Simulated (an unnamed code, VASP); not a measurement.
## One calculation of Sc, two programs

```
Sc
1.0
     4.29100   -2.47725    0.00233
     4.29100    2.47725    0.00233
    -0.00171    0.00000    3.14754
Sc
3
Direct
  0.33334 0.33334 0.00000
  0.00000 0.00000 0.50000
  0.66666 0.66666 0.00000
```

Alike in both runs: functional LDA; k mesh 10 × 10 × 14; occupations gaussian, width 0.1 eV; no spin polarisation.

The unnamed code relaxed the structure, and its values are those at the end. VASP's run is a single point on that final structure, the one shown.

|  | VASP | unnamed code |
| --- | --- | --- |
| version | VASP 6.6.1 | unnamed code |
| potentials or method | VASP PAW LDA potentials, release 64 (Sc_sv) | scalar-relativistic, plane waves, PAW |
| plane-wave cutoff (eV) | 520 | 420 |
| valence electrons in the cell | 33 | 33 |

```tsv
	VASP	unnamed code	unnamed code less VASP
gap on the k mesh at the Fermi level (eV)	none	none	-
pressure (GPa)	0.1	0.0	-0.09
```

LDA's correlation is that of Perdew and Zunger in VASP and of Perdew and Wang (1992) in the unnamed code. A gap of «none» marks a metal or a gap that the smearing closes. The unnamed code's warnings: near symmetry operations not taken.

Cost of the runs:

- unnamed code: 84 s of wall time on 1 thread of an Intel Xeon 6975P-C (Granite Rapids), started by `dft run input.yaml --threads 1 --pin off --max-ram 2560MiB --backend cpu --events-out ev --progress --plain --runs-dir out`.

Each time is that of a single run on a host shared with other jobs, which can slow it. The unnamed code's time covers its whole relaxation, of 5 steps. The unnamed code was a development build. These times show the scale of the cost.
